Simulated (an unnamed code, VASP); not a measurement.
# One calculation of CoW3, two programs

```
CELL_PARAMETERS angstrom
4.33095 0.00000 0.00000
0.00000 4.33095 0.00000
0.00000 0.00000 3.06198
ATOMIC_POSITIONS crystal
Co 0.00000 0.00000 0.00000
W 0.00000 0.50000 0.50000
W 0.50000 0.00000 0.50000
W 0.50000 0.50000 0.00000
```

Alike in both runs: task single point; functional PBEsol; k mesh 14 × 14 × 14; occupations gaussian, width 0.15 eV; no spin polarisation.

|  | VASP | unnamed code |
| --- | --- | --- |
| version | VASP 6.6.1 | unnamed code |
| potentials or method | VASP PAW PBE potentials, release 64 (Co, W_sv) | scalar-relativistic, plane waves, PAW |
| plane-wave cutoff (eV) | 520 | 420 |
| valence electrons in the cell | 51 | 59 |

|  | VASP | unnamed code | unnamed code less VASP |
| --- | --- | --- | --- |
| gap on the k mesh at the Fermi level (eV) | none | none | - |
| pressure (GPa) | 2.4 | 1.8 | -0.59 |
| traceless stress, the component that is largest in VASP (GPa) | 3.85 | 3.94 | +0.092 |

VASP's potentials were made for PBE, not for PBEsol. A gap of «none» marks a metal or a gap that the smearing closes. The functional is the same, so the differences come from potentials, cutoffs and numerics. VASP's potentials hold 51 valence electrons a cell and the unnamed code's 59, so a difference there can come from the potentials and not from the codes.

Spin-orbit coupling is off throughout.

Time and hardware:

|  | VASP | unnamed code |
| --- | --- | --- |
| wall time | not given | 16 s |
| run on | 1 core | 1 thread |
| processor | Intel Xeon 8259CL | Intel Xeon 6975P-C (Granite Rapids) |
| launch command | `mpirun -np 1 vasp_std > vasp.out` | `dft run input.yaml --threads 1 --pin off --max-ram 2560MiB --backend cpu --events-out ev --progress --plain --runs-dir out` |

Each time is that of a single run on a shared host, so it is rough. A run may also have computed things that aren't shown. The unnamed code was a development build.
